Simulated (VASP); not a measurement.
# Ti18H (a cell with a defect) in VASP: a series of runs

Ti18H (a cell with a defect) is run at these levels: PBEsol; tasks: relaxation of the atoms, single point.

Everything below comes from runs of VASP 6.6.1. Logs are shortened: lines on timing, memory, paths and dates and some standing lists are left out, and cuts for length are marked.

## 1. The cell of the first run

The cell holds a defect, 19 atoms: a = 6.805 Å, b = 6.805 Å, c = 6.805 Å, α = 79.48°, β = 79.48°, γ = 79.48°.

## 2. Relaxation of the atoms, PBEsol (with an interstitial atom)

The input, INCAR:

```
PREC = Accurate ; ENCUT = 520
EDIFF = 1E-6 ; ISMEAR = 0
SIGMA = 0.1 ; LREAL = Auto
LASPH = T ; NELM = 100
ALGO = Normal ; ISIF = 2
LWAVE = F ; LCHARG = F
GGA = PS ; IBRION = 2
NSW = 80 ; EDIFFG = -0.02
KPAR = 8
```

The input, KPOINTS:

```
Automatic mesh
0
Gamma
  4 4 4
  0.5 0.5 0.5
```

The input, POSCAR:

```
Ti18H
1.0
    4.3506528002     -2.5118505654     -4.5909904469
   -4.3506528002     -2.5118505654     -4.5909904469
    0.0000000000      5.0237011307     -4.5909904469
Ti H
18 1
Direct
    0.1388888889      0.4722222222      0.1388888889
    0.8055555556      0.4722222222      0.4722222222
    0.4722222222      0.1388888889      0.1388888889
    0.4722222222      0.4722222222      0.8055555556
    0.1388888889      0.1388888889      0.4722222222
    0.8055555556      0.8055555556      0.1388888889
    0.8055555556      0.1388888889      0.8055555556
    0.4722222222      0.8055555556      0.4722222222
    0.1388888889      0.8055555556      0.8055555556
    0.1944444444      0.1944444444      0.8611111111
    0.8611111111      0.1944444444      0.1944444444
    0.5277777778      0.8611111111      0.8611111111
    0.5277777778      0.1944444444      0.5277777778
    0.1944444444      0.8611111111      0.1944444444
    0.8611111111      0.5277777778      0.8611111111
    0.8611111111      0.8611111111      0.5277777778
    0.5277777778      0.5277777778      0.1944444444
    0.1944444444      0.5277777778      0.5277777778
    0.6761628825      0.6621518064      0.0021355437
```

Potentials or basis: VASP PAW PBE potentials, release 64 (Ti_sv, H).

Command:

```bash
$ cat potpaw_PBE.64/Ti_sv/POTCAR potpaw_PBE.64/H/POTCAR > POTCAR
$ mpirun -np 8 vasp_std > vasp.out
```

OUTCAR:

```text
PREC = Accurate
   ENCUT = 520
   EDIFF = 1E-6
   ISMEAR = 0
   LREAL = Auto
   LASPH = T
   NELM = 100
   ISIF = 2
   GGA = PS
   IBRION = 2
   NSW = 80
   EDIFFG = -0.02

 ion  position               nearest neighbor table
   1  0.139  0.472  0.139-  14 2.84  18 2.84  17 2.84  15 2.84  10 2.84  11 2.84   3 2.90   2 2.90
                             4 2.90   5 2.90   6 2.90   9 2.90
   2  0.806  0.472  0.472-  18 2.84  15 2.84  16 2.84  17 2.84  13 2.84  11 2.84   5 2.90   1 2.90
                             6 2.90   7 2.90   8 2.90   4 2.90
   3  0.472  0.139  0.139-  11 2.84  13 2.84  17 2.84  12 2.84  10 2.84  14 2.84   1 2.90   4 2.90
                             8 2.90   5 2.90   6 2.90   7 2.90
   4  0.472  0.472  0.806-  17 2.84  15 2.84  12 2.84  13 2.84  18 2.84  10 2.84   1 2.90   3 2.90
                             7 2.90   9 2.90   8 2.90   2 2.90
   5  0.139  0.139  0.472-  10 2.84  13 2.84  18 2.84  16 2.84  11 2.84  14 2.84   2 2.90   8 2.90
                             3 2.90   1 2.90   7 2.90   9 2.90
   6  0.806  0.806  0.139-  19 1.88  14 2.84  11 2.84  16 2.84  12 2.84  15 2.84  17 2.84   9 2.90
                             7 2.90   3 2.90   1 2.90   2 2.90   8 2.90
   7  0.806  0.139  0.806-  11 2.84  10 2.84  15 2.84  16 2.84  13 2.84  12 2.84   9 2.90   6 2.90
                             4 2.90   3 2.90   5 2.90   2 2.90
   8  0.472  0.806  0.472-  13 2.84  12 2.84  16 2.84  17 2.84  18 2.84  14 2.84   5 2.90   3 2.90
                             6 2.90   9 2.90   2 2.90   4 2.90
   9  0.139  0.806  0.806-  14 2.84  10 2.84  12 2.84  16 2.84  18 2.84  15 2.84   7 2.90   6 2.90
[... 4 lines left out ...]
                            17 2.90  15 2.90  16 2.90  13 2.90
  12  0.528  0.861  0.861-  19 1.78   9 2.84   8 2.84   4 2.84   3 2.84   6 2.84   7 2.84  15 2.90
                            17 2.90  13 2.90  16 2.90  10 2.90  14 2.90
  13  0.528  0.194  0.528-   8 2.84   3 2.84   5 2.84   4 2.84   2 2.84   7 2.84  16 2.90  12 2.90
                            10 2.90  11 2.90  18 2.90  17 2.90
  14  0.194  0.861  0.194-   9 2.84   6 2.84   1 2.84   5 2.84   8 2.84   3 2.84  11 2.90  10 2.90
                            17 2.90  12 2.90  16 2.90  18 2.90
  15  0.861  0.528  0.861-  19 1.67   7 2.84   2 2.84   4 2.84   1 2.84   6 2.84   9 2.84  12 2.90
                            18 2.90  17 2.90  16 2.90  10 2.90  11 2.90
  16  0.861  0.861  0.528-   6 2.84   2 2.84   8 2.84   5 2.84   7 2.84   9 2.84  13 2.90  18 2.90
                            15 2.90  12 2.90  11 2.90  14 2.90
  17  0.528  0.528  0.194-  19 1.73   4 2.84   1 2.84   3 2.84   8 2.84   2 2.84   6 2.84  15 2.90
                            12 2.90  11 2.90  14 2.90  18 2.90  13 2.90
  18  0.194  0.528  0.528-   2 2.84   1 2.84   5 2.84   4 2.84   8 2.84   9 2.84  16 2.90  15 2.90
                            10 2.90  14 2.90  13 2.90  17 2.90
  19  0.676  0.662  0.002-  15 1.67  17 1.73  12 1.78   6 1.88

  LATTYP: Found a trigonal (rhomboedric) cell.
 ALAT       =     6.8054953041
 COS(alpha) =     0.1826287257

  Lattice vectors:

 A1 = (   4.3506528002,  -2.5118505654,  -4.5909904469)
 A2 = (  -4.3506528002,  -2.5118505654,  -4.5909904469)
 A3 = (   0.0000000000,   5.0237011307,  -4.5909904469)

Analysis of symmetry for initial positions (statically):
=====================================================================
 Subroutine PRICEL returns:
 Original cell was already a primitive cell.

 Routine SETGRP: Setting up the symmetry group for a
 trigonal (rhombohedral) supercell.

 Subroutine GETGRP returns: Found  1 space group operations
 (whereof  1 operations were pure point group operations)
 out of a pool of 12 trial point group operations.

The static configuration has the point symmetry C_1 .

Analysis of symmetry for dynamics (positions and initial velocities):
=====================================================================
 Subroutine PRICEL returns:
 Original cell was already a primitive cell.

 Routine SETGRP: Setting up the symmetry group for a
 trigonal (rhombohedral) supercell.

 Subroutine GETGRP returns: Found  1 space group operations
 (whereof  1 operations were pure point group operations)
 out of a pool of 12 trial point group operations.

The dynamic configuration has the point symmetry C_1 .

 Subroutine INISYM returns: Found  1 space group operations
 (whereof  1 operations are pure point group operations),
 and found     1 'primitive' translations

----------------------------------------------------------------------------------------

                                     Primitive cell

  volume of cell :     301.0273

[... 82 lines left out ...]
  0.125000  0.125000  0.375000      2.000000
 -0.375000  0.125000  0.125000      2.000000
  0.125000 -0.375000  0.125000      2.000000
[... 16 lines left out ...]
 -0.375000  0.125000 -0.125000      2.000000
  0.375000  0.125000 -0.125000      2.000000
 [... further k-points ...]
   k-points           NKPTS =     32   k-points in BZ     NKDIM =     32   number of bands    NBANDS=    130
   number of dos      NEDOS =    301   number of ions     NIONS =     19
   total plane-waves  NPLWV = 157464
   dimension x,y,z NGX =    54 NGY =   54 NGZ =   54
   dimension x,y,z NGXF=   108 NGYF=  108 NGZF=  108
   ions per type =              18   1
   NGX,Y,Z   is equivalent  to a cutoff of  13.19, 13.19, 13.19 a.u.
   NGXF,Y,Z  is equivalent  to a cutoff of  26.38, 26.38, 26.38 a.u.
 SYSTEM =  unknown system
   PREC   = accura    normal or accurate (medium, high low for compatibility)
   ISTART =      0    job   : 0-new  1-cont  2-samecut
   ICHARG =      2    charge: 1-file 2-atom 10-const
   ISPIN  =      1    spin polarized calculation?
   LNONCOLLINEAR =      F non collinear calculations
   LSORBIT =      F    spin-orbit coupling
   LASPH  =      T    aspherical Exc in radial PAW
   ENCUT  =  520.0 eV  38.22 Ry    6.18 a.u.  12.65 12.65 12.65*2*pi/ulx,y,z
   NELM   =    100;   NELMIN=  2; NELMDL= -5     # of ELM steps
   EDIFF  = 0.1E-05   stopping-criterion for ELM
   LREAL  =      T    real-space projection
   EDIFFG = -.2E-01   stopping-criterion for IOM
   NSW    =     80    number of steps for IOM
   IBRION =      2    ionic relax: 0-MD 1-quasi-New 2-CG
   NFREE  =      1    steps in history (QN), initial steepest desc. (CG)
   ISIF   =      2    stress and relaxation
   ISYM   =      2    0-nonsym 1-usesym 2-fastsym
   POTIM  = 0.5000    time-step for ionic-motion
   TEBEG  =    0.0;   TEEND  =   0.0 temperature during run
   PSTRESS=    0.0 pullay stress
   NELECT =     217.0000    total number of electrons
   NUPDOWN=      -1.0000    fix difference up-down
   EMIN   =  10.00;   EMAX   =-10.00  energy-range for DOS
   EFERMI =   0.00;   METHOD = LEGACY
   ISMEAR =     0;   SIGMA  =   0.10  broadening in eV -4-tet -1-fermi 0-gaus
   EFERMI_NEDOS =   21; number of points for ismear=-14 and -15
   IALGO  =     38    algorithm
   IMIX   =      4    mixing-type and parameters
     AMIX     =   0.40;   BMIX     =  1.00
     AMIX_MAG =   1.60;   BMIX_MAG =  1.00
  volume/ion in A,a.u.               =      15.84       106.92
  Fermi-wavevector in a.u.,A,eV,Ry     =   1.467888  2.773905 29.316390  2.154694
  Thomas-Fermi vector in A             =   2.583451
   LORBIT       =      0    0 simple, 1 ext, 2 COOP (PROOUT), +10 PAW based schemes
   GGA     = PS    functional components
   LHFCALC =     F    Hartree Fock is set to
   AEXX    =    0.0000 exact exchange contribution
   IVDW    =     0    specifies the selected vdW correction
   LEPSILON=     F    determine dielectric tensor
   LRPA    =     F    only Hartree local field effects (RPA)
 conjugate gradient relaxation of ions
 non-spin polarized calculation
 Gauss-broadening in eV      SIGMA  =   0.10
  energy-cutoff  :      520.00
  volume of cell :      301.03
 maximum number of plane-waves:      8120
 NGX is ok and might be reduce to    54

--------------------------------------- Ionic step        1  -------------------------------------------

 number of electron     216.9999994 magnetization

 Free energy of the ion-electron system (eV)
  ---------------------------------------------------
  ext. energy  EPLUGINS =         0.00000000
  ---------------------------------------------------
  free energy    TOTEN  =      -153.69757439 eV

  energy without entropy =     -153.58598067  energy(sigma->0) =     -153.64177753

------------------------ aborting loop because EDIFF is reached ----------------------------------------

  FORCE on cell =-STRESS in cart. coord.  units (eV):
  Direction    XX          YY          ZZ          XY          YZ          ZX
  --------------------------------------------------------------------------------------
  -------------------------------------------------------------------------------------
  Total        2.7539319      2.6810496      2.5839312     -0.5624980     -0.0388750      0.2248464
  in kB       14.6574330     14.2695268     13.7526270     -2.9938200     -0.2069071      1.1967150
  external PRESSURE =      14.2265290 kB  Pullay stress =       0.0000000 kB
[... 140 lines left out ...]
  FREE ENERGIE OF THE ION-ELECTRON SYSTEM (eV)
  ---------------------------------------------------
  free  energy   TOTEN  =      -153.8845662469 eV

  energy  without entropy=     -153.7713008918  energy(sigma->0) =     -153.82793357

[... ionic steps 4 to 13 ...]

--------------------------------------- Ionic step       14  -------------------------------------------

 number of electron     216.9999999 magnetization

------------------------ aborting loop because EDIFF is reached ----------------------------------------
[... 101 lines left out ...]
--------------------------------------- Ionic step       16  -------------------------------------------

 number of electron     217.0000000 magnetization

 Free energy of the ion-electron system (eV)
  ---------------------------------------------------
  ext. energy  EPLUGINS =         0.00000000
  ---------------------------------------------------
  free energy    TOTEN  =      -153.89694905 eV

  energy without entropy =     -153.78377589  energy(sigma->0) =     -153.84036247

 E-fermi :   8.6713     XC(G=0): -11.8519

 val. band max:        8.6153511760   @ k =   0.3750  -0.1250   0.3750
 cond. band min:       8.6832806330   @ k =   0.1250  -0.3750  -0.3750
 fundamental gap:      0.0679294569
 Fermi energy:         8.6712731554

 k-point     1 :       0.1250    0.1250    0.1250
  band No.  band energies     occupation
      1     -47.9038      2.00000
      2     -47.8164      2.00000
      3     -47.8087      2.00000
      4     -47.8083      2.00000
      5     -47.7925      2.00000
      6     -47.7836      2.00000
[... 2941 lines left out ...]
    119       9.2331      0.00000
    120       9.3180      0.00000

 [... further k-points ...]

 [bands above 120 left out]

------------------------ aborting loop because EDIFF is reached ----------------------------------------

  FORCE on cell =-STRESS in cart. coord.  units (eV):
  Direction    XX          YY          ZZ          XY          YZ          ZX
  --------------------------------------------------------------------------------------
  -------------------------------------------------------------------------------------
  Total        1.8445470      1.8634252      2.5752937      0.0391001      0.0018686      0.0114592
  in kB        9.8173540      9.9178306     13.7066550      0.2081050      0.0099452      0.0609898
  external PRESSURE =      11.1472799 kB  Pullay stress =       0.0000000 kB
[... 34 lines left out ...]
  FREE ENERGIE OF THE ION-ELECTRON SYSTEM (eV)
  ---------------------------------------------------
  free  energy   TOTEN  =      -153.8969490501 eV

  energy  without entropy=     -153.7837758912  energy(sigma->0) =     -153.84036247

 reached required accuracy - stopping structural energy minimisation
```

Wall time 32 min (8 MPI ranks of Intel Xeon 6975P-C (Granite Rapids), shared host); peak memory 0.95 GiB.

Results:

* Free energy: -153.8969 eV
* Energy gained by relaxing: 10.5 meV/atom
* Ionic steps: 16
* Pressure after relaxing: 1.1 GPa
* Largest force after relaxing: 0.015 eV/Å
* Band gap on the k mesh: zero (an odd number of electrons rules out a gap without spin polarisation)

Forces on the atoms (eV/Å):
```
Ti   0.002  0.005  0.000
Ti   0.004 -0.003  0.000
Ti  -0.001  0.000 -0.002
Ti  -0.002  0.000 -0.003
Ti   0.001  0.000 -0.004
Ti   0.004 -0.001 -0.014
Ti  -0.004 -0.004  0.002
Ti  -0.001 -0.001 -0.002
Ti  -0.002 -0.004 -0.002
Ti   0.002 -0.001  0.004
Ti  -0.002 -0.002  0.005
Ti   0.002 -0.002  0.008
Ti  -0.001  0.001  0.004
Ti  -0.001 -0.001  0.005
Ti  -0.006  0.004  0.002
Ti   0.001  0.002  0.003
Ti   0.004 -0.001  0.003
Ti   0.006  0.005 -0.002
H   -0.006  0.003 -0.008
```

Stress tensor (GPa, compression positive):
```
0.98 0.02 0.01
0.02 0.99 0.00
0.01 0.00 1.37
```

The path:
```csv
step,energy change (eV),largest force (eV/Å),pressure (GPa)
1,0.0000,1.6177,1.42
2,-0.1757,0.3387,1.16
3,-0.1870,0.1994,1.09
4,-0.1870,0.2059,1.10
5,-0.1935,0.1258,1.10
6,-0.1953,0.1047,1.10
7,-0.1971,0.0678,1.09
8,-0.1980,0.0521,1.11
9,-0.1973,0.1230,1.12
10,-0.1981,0.0636,1.11
11,-0.1988,0.0297,1.12
12,-0.1989,0.0349,1.11
13,-0.1989,0.0373,1.11
14,-0.1992,0.0238,1.11
15,-0.1993,0.0214,1.11
16,-0.1994,0.0147,1.11
```

Final structure:
```
CELL_PARAMETERS angstrom
4.35065 -2.51185 -4.59099
-4.35065 -2.51185 -4.59099
0.00000 5.02370 -4.59099
ATOMIC_POSITIONS crystal
Ti 0.14075 0.47197 0.13824
Ti 0.80515 0.47184 0.47386
Ti 0.47254 0.13996 0.13822
Ti 0.46819 0.46756 0.80120
Ti 0.14090 0.14047 0.47400
Ti 0.81024 0.80970 0.14333
Ti 0.80521 0.14013 0.80549
Ti 0.47246 0.80451 0.47376
Ti 0.14074 0.80465 0.80552
Ti 0.19293 0.19218 0.86202
Ti 0.86186 0.19418 0.19476
Ti 0.52163 0.86822 0.85453
Ti 0.52896 0.19216 0.52600
Ti 0.19494 0.86112 0.19474
Ti 0.86939 0.52072 0.85450
Ti 0.86183 0.86113 0.52784
Ti 0.52164 0.52068 0.20198
Ti 0.19290 0.52833 0.52568
H 0.67389 0.67266 0.00647
```

Levels at points of the mesh, in eV from the Fermi level:
```
           k point  band 104  band 105  band 106  band 107  band 108  band 109  band 110  band 111
(0.12, 0.12, 0.12)     -0.58     -0.58     -0.58      0.07      0.08      0.14      0.14      0.39
```

Caveat: the cell differs from its parent crystal (with an interstitial atom); the PAW data sets were made with another functional, which shifts forces and pressure a little.

(Part 1 of 2 ends here.)

The gap in the log of VASP goes by the Fermi energy; the results here count the filled bands.